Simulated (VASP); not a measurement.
# ScAl3N4 (Cm) in VASP: further runs

ScAl3N4 is run at these levels: r2SCAN; tasks: single point.

Program: VASP 6.6.1. These are calculated values, not measurements. Logs are shortened: lines on timing, memory, paths and dates and some standing lists are left out, and cuts for length are marked.

## 1. The cell of the first run

Symmetry: Cm, No. 8, monoclinic system. Conventional cell: a = 11.529 Å, b = 3.209 Å, c = 5.604 Å, α = 90.00°, β = 119.04°, γ = 90.00°. Sc (site symmetry m) has 4 N at 2.01 to 2.07 Å within 2.7 Å. Within 2.5 Å of Al (site symmetry m) lie 4 N at 1.86 to 1.96 Å. Within 2.5 Å of Al (site symmetry m) lie 4 N at 1.88 to 1.95 Å. Al (site symmetry m) has 4 N at 1.91 to 1.96 Å within 2.5 Å. N (site symmetry m) has 3 Al at 1.92 Å and 1 Sc at 2.07 Å within 2.5 Å. N (site symmetry m) has 4 Al at 1.95 to 1.96 Å within 2.6 Å. Within 2.5 Å of N (site symmetry m) lie 2 Al at 1.86 to 1.88 Å and 2 Sc at 2.01 Å. Within 2.5 Å of N (site symmetry m) lie 3 Al at 1.90 to 1.91 Å and 1 Sc at 2.06 Å.

## 2. Single point, r2SCAN (atoms moved along the polar distortion)

The input, POSCAR:

```
ScAl3N4
1.0
   -3.2086112703      0.0000000000      0.0000000000
    0.0000000000      5.6037654075     -0.0022277261
    1.6043056351     -2.7998636570     -5.0387091941
Sc Al N
1 3 4
Direct
    0.0059291898      0.3363302074      0.0118583796
    0.4999595423      0.8364042278     -0.0000809154
    0.7538069791      0.4169469458      0.5076139583
    0.2461492338      0.9170287797      0.4922984676
    0.8004356978      0.1310045623      0.6008713955
    0.3055267492      0.6425223499      0.6110534985
    0.5673727530      0.2131983969      0.1347455060
    0.0568198550      0.7425645302      0.1136397100
```

The input, INCAR.step1:

```
SYSTEM = ScAl3N4
ALGO = Normal
EDIFF = 1E-4
ENCUT = 520
GGA = PE
ISMEAR = 0
LASPH = .True.
LCHARG = .False.
LREAL = .False.
LWAVE = .True.
NBANDS = 30
NELM = 60
PREC = Accurate
SIGMA = 0.01
```

The input, INCAR.step2:

```
SYSTEM = ScAl3N4
ALGO = Normal
EDIFF = 1E-6
ENCUT = 520
ISIF = 2
ISMEAR = 0
ISTART = 1
LASPH = .True.
LCHARG = .False.
LMIXTAU = .True.
LREAL = .False.
LWAVE = .False.
METAGGA = R2SCAN
NBANDS = 30
NELM = 60
PREC = Accurate
SIGMA = 0.01
```

The input, KPOINTS:

```
k-points
0
Gamma
  8 6 8
  0 0 0
```

Potentials or basis: VASP PAW PBE potentials, release 64 (Sc_sv, Al, N).

Run with:

```sh
> cat potpaw_PBE.64/Sc_sv/POTCAR potpaw_PBE.64/Al/POTCAR potpaw_PBE.64/N/POTCAR > POTCAR
> cp INCAR.step1 INCAR
> mpirun -np 1 vasp_std > vasp.out
> cp INCAR.step2 INCAR
> mpirun -np 1 vasp_std > vasp.out
```

OUTCAR:

```text
SYSTEM = ScAl3N4
   EDIFF = 1E-6
   ENCUT = 520
   ISIF = 2
   ISMEAR = 0
   ISTART = 1
   LASPH = .True.
   LREAL = .False.
   METAGGA = R2SCAN
   NELM = 60
   PREC = Accurate

 ion  position               nearest neighbor table
   1  0.006  0.336  0.012-   7 2.01   7 2.01   8 2.06   5 2.07   4 3.08   3 3.11   3 3.11   3 3.15
                             4 3.20   4 3.20   2 3.20   2 3.20   2 3.26   2 3.26
   2  0.500  0.836  1.000-   7 1.86   8 1.90   8 1.90   6 1.96   4 3.10   4 3.10   3 3.11   3 3.11
                             3 3.15   4 3.17   1 3.20   1 3.20   1 3.26   1 3.26
   3  0.754  0.417  0.508-   7 1.88   5 1.92   6 1.95   6 1.95   2 3.11   2 3.11   1 3.11   1 3.11
                             2 3.15   1 3.15   4 3.19   4 3.19   4 3.27   4 3.27
   4  0.246  0.917  0.492-   8 1.91   5 1.92   5 1.92   6 1.96   1 3.08   2 3.10   2 3.10   2 3.17
                             3 3.19   3 3.19   1 3.20   1 3.20   3 3.27   3 3.27
   5  0.800  0.131  0.601-   4 1.92   4 1.92   3 1.92   1 2.07
   6  0.306  0.643  0.611-   3 1.95   3 1.95   2 1.96   4 1.96
   7  0.567  0.213  0.135-   2 1.86   3 1.88   1 2.01   1 2.01
   8  0.057  0.743  0.114-   2 1.90   2 1.90   4 1.91   1 2.06

  LATTYP: Found a base centered monoclinic cell.
 ALAT       =    11.5287166399
 B/A-ratio  =     0.2783146963
 C/A-ratio  =     0.4860702215
 COS(beta)  =    -0.4853723845

  Lattice vectors:

 A1 = (   1.6043056351,  -2.7998636570,  -5.0387091941)
 A2 = (  -1.6043056352,  -2.7998636570,  -5.0387091941)
 A3 = (   0.0000000000,   5.6037654075,  -0.0022277261)

Analysis of symmetry for initial positions (statically):
=====================================================================
 Subroutine PRICEL returns:
 Original cell was already a primitive cell.

 Routine SETGRP: Setting up the symmetry group for a
 base centered monoclinic supercell.

 Subroutine GETGRP returns: Found  2 space group operations
 (whereof  2 operations were pure point group operations)
 out of a pool of  4 trial point group operations.

The static configuration has the point symmetry C_1h.

Analysis of symmetry for dynamics (positions and initial velocities):
=====================================================================
 Subroutine PRICEL returns:
 Original cell was already a primitive cell.

 Routine SETGRP: Setting up the symmetry group for a
 base centered monoclinic supercell.

 Subroutine GETGRP returns: Found  2 space group operations
 (whereof  2 operations were pure point group operations)
 out of a pool of  4 trial point group operations.

The dynamic configuration has the point symmetry C_1h.

 Subroutine INISYM returns: Found  2 space group operations
 (whereof  2 operations are pure point group operations),
 and found     1 'primitive' translations

----------------------------------------------------------------------------------------

                                     Primitive cell

  volume of cell :      90.6175

  direct lattice vectors                    reciprocal lattice vectors
    -3.208611270  0.000000000  0.000000000    -0.311661313 -0.000039440 -0.099209848
     0.000000000  5.603765408 -0.002227726     0.000000000  0.178412027 -0.099138357
     1.604305635 -2.799863657 -5.038709194     0.000000000 -0.000078880 -0.198419696

  length of vectors
     3.208611270  5.603765850  5.983445781     0.327070893  0.204106015  0.198419712

  position of ions in fractional coordinates (direct lattice)
     0.005929190  0.336330207  0.011858380
     0.499959542  0.836404228  0.999919085
     0.753806979  0.416946946  0.507613958
     0.246149234  0.917028780  0.492298468
     0.800435698  0.131004562  0.600871396
     0.305526749  0.642522350  0.611053498
     0.567372753  0.213198397  0.134745506
     0.056819855  0.742564530  0.113639710

  ion indices of the primitive-cell ions
   primitive index   ion index
                 1           1
                 2           2
                 3           3
                 4           4
                 5           5
                 6           6
                 7           7
                 8           8

----------------------------------------------------------------------------------------

 KPOINTS: k-points

Automatic generation of k-mesh.
 Grid dimensions read from file:
 generate k-points for:    8    6    8

 Generating k-lattice:

  Cartesian coordinates                     Fractional coordinates (reciprocal lattice)
    -0.038957664 -0.000004930 -0.012401231     0.125000000  0.000000000  0.000000000
     0.000000000  0.029735338 -0.016523060     0.000000000  0.166666667 -0.000000000
     0.000000000 -0.000009860 -0.024802462     0.000000000  0.000000000  0.125000000

  Length of vectors
     0.040883862  0.034017669  0.024802464

  Shift w.r.t. Gamma in fractional coordinates (k-lattice)
     0.000000000  0.000000000  0.000000000

 Subroutine IBZKPT returns following result:
 ===========================================

 Found    114 irreducible k-points:

 Following reciprocal coordinates:
            Coordinates               Weight
  0.000000  0.000000  0.000000      1.000000
  0.125000  0.000000 -0.000000      4.000000
  0.250000  0.000000 -0.000000      4.000000
  0.375000  0.000000  0.000000      4.000000
  0.500000  0.000000 -0.000000      2.000000
  0.000000  0.166667  0.000000      2.000000
[... 16 lines left out ...]
  0.125000  0.500000  0.000000      4.000000
  0.250000  0.500000  0.000000      4.000000
 [... further k-points ...]
   k-points           NKPTS =    114   k-points in BZ     NKDIM =    114   number of bands    NBANDS=     30
   number of dos      NEDOS =    301   number of ions     NIONS =      8
   total plane-waves  NPLWV =  48384
   dimension x,y,z NGX =    24 NGY =   42 NGZ =   48
   dimension x,y,z NGXF=    48 NGYF=   84 NGZF=   96
   ions per type =               1   3   4
   NGX,Y,Z   is equivalent  to a cutoff of  12.43, 12.46, 13.34 a.u.
   NGXF,Y,Z  is equivalent  to a cutoff of  24.87, 24.92, 26.67 a.u.
 SYSTEM =  ScAl3N4
   PREC   = accura    normal or accurate (medium, high low for compatibility)
   ISTART =      1    job   : 0-new  1-cont  2-samecut
   ICHARG =      0    charge: 1-file 2-atom 10-const
   ISPIN  =      1    spin polarized calculation?
   LNONCOLLINEAR =      F non collinear calculations
   LSORBIT =      F    spin-orbit coupling
   LASPH  =      T    aspherical Exc in radial PAW
   ENCUT  =  520.0 eV  38.22 Ry    6.18 a.u.   5.97 10.42 11.13*2*pi/ulx,y,z
   NELM   =     60;   NELMIN=  2; NELMDL=  0     # of ELM steps
   EDIFF  = 0.1E-05   stopping-criterion for ELM
   LREAL  =      F    real-space projection
   EDIFFG = 0.1E-04   stopping-criterion for IOM
   NSW    =      0    number of steps for IOM
   IBRION =     -1    ionic relax: 0-MD 1-quasi-New 2-CG
   NFREE  =      0    steps in history (QN), initial steepest desc. (CG)
   ISIF   =      2    stress and relaxation
   ISYM   =      2    0-nonsym 1-usesym 2-fastsym
   POTIM  = 0.5000    time-step for ionic-motion
   TEBEG  =    0.0;   TEEND  =   0.0 temperature during run
   PSTRESS=    0.0 pullay stress
   NELECT =      40.0000    total number of electrons
   NUPDOWN=      -1.0000    fix difference up-down
   EMIN   =  10.00;   EMAX   =-10.00  energy-range for DOS
   EFERMI =   0.00;   METHOD = LEGACY
   ISMEAR =     0;   SIGMA  =   0.01  broadening in eV -4-tet -1-fermi 0-gaus
   EFERMI_NEDOS =   21; number of points for ismear=-14 and -15
   IALGO  =     38    algorithm
   IMIX   =      4    mixing-type and parameters
     AMIX     =   0.40;   BMIX     =  1.00
     AMIX_MAG =   1.60;   BMIX_MAG =  1.00
  volume/ion in A,a.u.               =      11.33        76.44
  Fermi-wavevector in a.u.,A,eV,Ry     =   1.246496  2.355535 21.140068  1.553751
  Thomas-Fermi vector in A             =   2.380670
   LORBIT       =      0    0 simple, 1 ext, 2 COOP (PROOUT), +10 PAW based schemes
   METAGGA = R2SCAN    functional components
   LHFCALC =     F    Hartree Fock is set to
   AEXX    =    0.0000 exact exchange contribution
   IVDW    =     0    specifies the selected vdW correction
   LEPSILON=     F    determine dielectric tensor
   LRPA    =     F    only Hartree local field effects (RPA)
 non-spin polarized calculation
 Gauss-broadening in eV      SIGMA  =   0.01
  energy-cutoff  :      520.00
  volume of cell :       90.62
 maximum number of plane-waves:      2466
   NGX = 11   NGY = 21   NGZ = 23

 number of electron      39.9999999 magnetization

 Free energy of the ion-electron system (eV)
  ---------------------------------------------------
  ext. energy  EPLUGINS =         0.00000000
  ---------------------------------------------------
  free energy    TOTEN  =       -81.27916043 eV

  energy without entropy =      -81.27916043  energy(sigma->0) =      -81.27916043

 E-fermi :   4.9649     XC(G=0): -11.3686

 val. band max:        4.8854094553   @ k =   0.5000   0.5000   0.2500
 cond. band min:       9.1652000298   @ k =   0.0000   0.0000   0.0000
 fundamental gap:      4.2797905745
 Fermi energy:         4.9648970431

 k-point     1 :       0.0000    0.0000    0.0000
  band No.  band energies     occupation
      1     -43.4998      2.00000
      2     -21.3702      2.00000
      3     -21.3630      2.00000
      4     -21.1759      2.00000
      5     -10.3189      2.00000
      6      -8.5323      2.00000
[... 22 lines left out ...]
     29      14.6056      0.00000
     30      15.8084      0.00000

 k-point     2 :       0.1250    0.0000   -0.0000
  band No.  band energies     occupation
      1     -43.4948      2.00000
      2     -21.3672      2.00000
      3     -21.3582      2.00000
      4     -21.2314      2.00000
      5     -10.1686      2.00000
      6      -8.5087      2.00000
[... 718 lines left out ...]
 k-point    24 :       0.2500    0.5000    0.0000
  band No.  band energies     occupation
      1     -43.4827      2.00000
      2     -21.4236      2.00000
      3     -21.3478      2.00000
      4     -21.3006      2.00000
      5      -9.2741      2.00000
      6      -8.8700      2.00000
[... 22 lines left out ...]
     29      13.9873      0.00000
     30      15.0522      0.00000

 [... further k-points ...]

------------------------ aborting loop because EDIFF is reached ----------------------------------------

  FORCE on cell =-STRESS in cart. coord.  units (eV):
  Direction    XX          YY          ZZ          XY          YZ          ZX
  --------------------------------------------------------------------------------------
  -------------------------------------------------------------------------------------
  Total        0.1249214      0.1650918      0.3940375      0.0000000      0.0931015      0.0000000
  in kB        2.2086921      2.9189309      6.9668401      0.0000000      1.6460957      0.0000000
  external PRESSURE =       4.0314877 kB  Pullay stress =       0.0000000 kB

 VOLUME and BASIS-vectors are now :
 -----------------------------------------------------------------------------
  energy-cutoff  :      520.00
  volume of cell :       90.62
      direct lattice vectors                 reciprocal lattice vectors
    -3.208611270  0.000000000  0.000000000    -0.311661313 -0.000039440 -0.099209848
     0.000000000  5.603765408 -0.002227726     0.000000000  0.178412027 -0.099138357
     1.604305635 -2.799863657 -5.038709194     0.000000000 -0.000078880 -0.198419696

 POSITION                                       TOTAL-FORCE (eV/Angst)
 -----------------------------------------------------------------------------------
     -0.00000      1.85151     -0.06050        -0.000000      0.009052     -0.016580
     -0.00000      1.88738     -5.04016        -0.000000      0.045287     -0.034817
     -1.60431      0.91522     -2.55865         0.000000     -0.032090      0.103477
     -0.00000      3.76045     -2.48259         0.000000      0.037869      0.053225
     -1.60431     -0.94824     -3.02791         0.000000      0.003942      0.217641
      0.00000      1.88968     -3.08035        -0.000000     -0.018206     -0.031789
     -1.60431      0.81744     -0.67942        -0.000000     -0.306041     -0.190131
     -0.00000      3.84298     -0.57425        -0.000000      0.260187     -0.101026
 -----------------------------------------------------------------------------------
    total drift:                                0.000012      0.000397      0.007266

  FREE ENERGIE OF THE ION-ELECTRON SYSTEM (eV)
  ---------------------------------------------------
  free  energy   TOTEN  =       -81.2791604322 eV

  energy  without entropy=      -81.2791604322  energy(sigma->0) =      -81.27916043
```

It took 31 min on 1 thread of Oxide Virtual Turin-like, shared host; peak memory 0.38 GiB.

What came out:

- Free energy: -81.2792 eV
- Pressure: 0.4 GPa
- Largest force: 0.360 eV/Å
- Band gap on the k mesh: 4.28 eV (least direct gap 4.42 eV)

Forces on the atoms (eV/Å):
```
Sc   0.000  0.009 -0.017
Al   0.000  0.045 -0.035
Al   0.000 -0.032  0.103
Al   0.000  0.038  0.053
N    0.000  0.004  0.218
N    0.000 -0.018 -0.032
N    0.000 -0.306 -0.190
N    0.000  0.260 -0.101
```

Stress tensor (GPa, compression positive):
```
0.22 0.00 0.00
0.00 0.29 0.16
0.00 0.16 0.70
```

Levels at points of the mesh, in eV from the valence-band top:
```
           k point  band 16  band 17  band 18  band 19  band 20  band 21  band 22  band 23  band 24  band 25
(0.00, 0.00, 0.00)    -0.70    -0.65    -0.59    -0.48    -0.14     4.28     5.07     5.50     5.70     6.12
(0.50, 0.00, 0.00)    -1.84    -1.35    -0.95    -0.38    -0.24     4.91     5.22     5.64     6.57     6.70
(0.00, 0.50, 0.00)    -1.15    -0.80    -0.66    -0.39    -0.31     5.12     5.98     6.22     6.47     7.07
(0.50, 0.50, 0.00)    -1.64    -1.51    -1.01    -0.27    -0.01     4.77     5.03     5.56     5.85     6.79
(0.00, 0.00, 0.50)    -1.02    -0.85    -0.73    -0.52    -0.43     4.92     5.25     6.06     6.31     7.11
(0.00, 0.50, 0.50)    -1.14    -1.10    -0.93    -0.18    -0.07     5.27     5.76     6.16     6.43     6.79
```

Caveat: the cell differs from its parent crystal (atoms moved along the polar distortion); the PAW data sets were made with another functional, which shifts forces and pressure a little. A k mesh can miss the band edges.

## 3. Single point, r2SCAN (atoms moved along the polar distortion)

The input, POSCAR:

```
ScAl3N4
1.0
   -3.2086112703      0.0000000000      0.0000000000
    0.0000000000      5.6037654075     -0.0022277261
    1.6043056351     -2.7998636570     -5.0387091941
Sc Al N
1 3 4
Direct
    0.0094648113      0.3403056758      0.0189296226
    0.5043906110      0.8403685932      0.0087812220
    0.7576609323      0.4213299044      0.5153218645
    0.2511518487      0.9213994632      0.5023036974
    0.7972953431      0.1282788774      0.5945906862
    0.3016227368      0.6380689969      0.6032454737
    0.5616918400      0.2106436378      0.1233836801
    0.0527218767      0.7356048512      0.1054437535
```

The input, INCAR.step1:

```
PREC = Accurate
ENCUT = 520
ISMEAR = 0
SIGMA = 0.01
LREAL = F
LASPH = T
NELM = 80
NBANDS = 30
GGA = PE
ALGO = Normal
EDIFF = 1E-4
LWAVE = T
LCHARG = F
```

The input, INCAR.step2:

```
PREC = Accurate
ENCUT = 520
EDIFF = 1E-6
ISMEAR = 0
SIGMA = 0.01
LREAL = F
LASPH = T
NELM = 80
ALGO = Normal
ISIF = 2
LWAVE = F
LCHARG = F
METAGGA = R2SCAN
LMIXTAU = T
NBANDS = 30
ISTART = 1
```

The input, KPOINTS:

```
regular mesh
0
Gamma
  8 6 8
```

Potentials or basis: VASP PAW PBE potentials, release 64 (Sc_sv, Al, N).

Run with:

```sh
> cat potpaw_PBE.64/Sc_sv/POTCAR potpaw_PBE.64/Al/POTCAR potpaw_PBE.64/N/POTCAR > POTCAR
> cp INCAR.step1 INCAR
> mpirun -np 1 vasp_std > vasp.out
> cp INCAR.step2 INCAR
> mpirun -np 1 vasp_std > vasp.out
```

Run time: 30 min. Hardware: 1 thread of Oxide Virtual Turin-like, shared host; peak memory 0.38 GiB.

Results (log left out):

```
Free energy            : -81.1061 eV
Pressure               : 0.7 GPa
Largest force          : 1.523 eV/Å
Band gap on the k mesh : 4.13 eV
```

Forces in eV/Å, atoms in the order of the input:
```
Sc   0.000  0.080  0.715
Al   0.000  0.034  0.531
Al   0.000 -0.056  0.925
Al   0.000  0.000  0.878
N    0.000  0.048 -0.331
N    0.000  0.005 -0.565
N    0.000 -0.855 -1.260
N    0.000  0.744 -0.892
```

Stress tensor (GPa, compression positive):
```
 3.72  0.00  0.00
 0.00  3.81  0.28
 0.00  0.28 -5.56
```

Levels at points of the mesh, in eV from the valence-band top:
```csv
k point,band 16,band 17,band 18,band 19,band 20,band 21,band 22,band 23,band 24,band 25
"(0.00, 0.00, 0.00)",-0.91,-0.84,-0.75,-0.72,0.00,4.13,4.99,5.47,5.93,6.05
"(0.50, 0.00, 0.00)",-1.91,-1.43,-1.02,-0.48,-0.35,4.82,5.07,5.66,6.35,6.74
"(0.00, 0.50, 0.00)",-1.35,-1.03,-0.69,-0.47,-0.43,5.09,6.01,6.12,6.39,7.24
"(0.50, 0.50, 0.00)",-1.69,-1.56,-1.18,-0.38,-0.02,4.71,5.03,5.52,5.81,6.74
"(0.00, 0.00, 0.50)",-1.25,-1.05,-0.93,-0.73,-0.64,4.99,5.36,5.95,6.28,6.97
"(0.00, 0.50, 0.50)",-1.37,-1.31,-0.90,-0.34,-0.15,5.28,5.93,6.07,6.27,6.92
```

Caveat: the cell differs from its parent crystal (atoms moved along the polar distortion); the stress differs along the axes, from -6 to 4 GPa; the PAW data sets were made with another functional, which shifts forces and pressure a little.
